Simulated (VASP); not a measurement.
# Mg5Te2: single point with PBE

Mg5Te2:

```
CELL_PARAMETERS angstrom
0.00000 4.93229 4.93229
4.93229 0.00000 4.93229
4.93229 4.93229 0.00000
ATOMIC_POSITIONS crystal
Mg 0.14875 0.14875 0.14875
Mg 0.14875 0.14875 0.55375
Mg 0.14875 0.55375 0.14875
Mg 0.55375 0.14875 0.14875
Mg 0.00000 0.00000 0.00000
Te 0.75000 0.75000 0.75000
Te 0.50000 0.50000 0.50000
```

The cell was generated, and may not be a known phase.

| Property | Result |
| --- | --- |
| Program | VASP 6.6.1 |
| Task | single point |
| Functional | PBE |
| Potentials or basis | VASP PAW PBE potentials, release 64 (Mg, Te) |
| Cutoff | 600 eV |
| k mesh | 4 × 4 × 4 |
| Occupations | gaussian, width 0.2 eV |
| Spin | no spin polarisation |
| Dipole correction | no |
| Further INCAR settings | ALGO = Normal; EDIFF = 1e-06; NBANDS = 20 |

```yaml
Pressure: 0.2 GPa
Band_gap_on_the_k_mesh: zero (bands 11 and 12 overlap by 0.92 eV)
```

Forces in eV/Å, atoms in the order of the input:
```
Mg  -0.001 -0.001 -0.001
Mg   0.001  0.001 -0.001
Mg   0.001 -0.001  0.001
Mg  -0.001  0.001  0.001
Mg   0.000  0.000  0.000
Te   0.000  0.000  0.000
Te   0.000  0.000  0.000
```

Levels at points of the mesh, in eV from the Fermi level:
```csv
k point,band 8,band 9,band 10,band 11,band 12,band 13,band 14,band 15
"(0.00, 0.00, 0.00)",-1.43,-1.43,-1.43,-0.59,-0.59,-0.59,1.68,1.68
"(0.50, 0.00, 0.00)",-1.51,-1.16,-0.90,0.07,0.07,0.65,1.59,1.59
"(0.50, 0.50, 0.00)",-0.73,-0.26,-0.26,0.33,0.33,0.82,1.02,2.27
```

It took 2.9 min on 1 thread of Intel Xeon 8481C, with other jobs on the host, peak memory 0.42 GiB.

Caveat: spin-orbit coupling is left out, which moves the levels of the heavy elements.
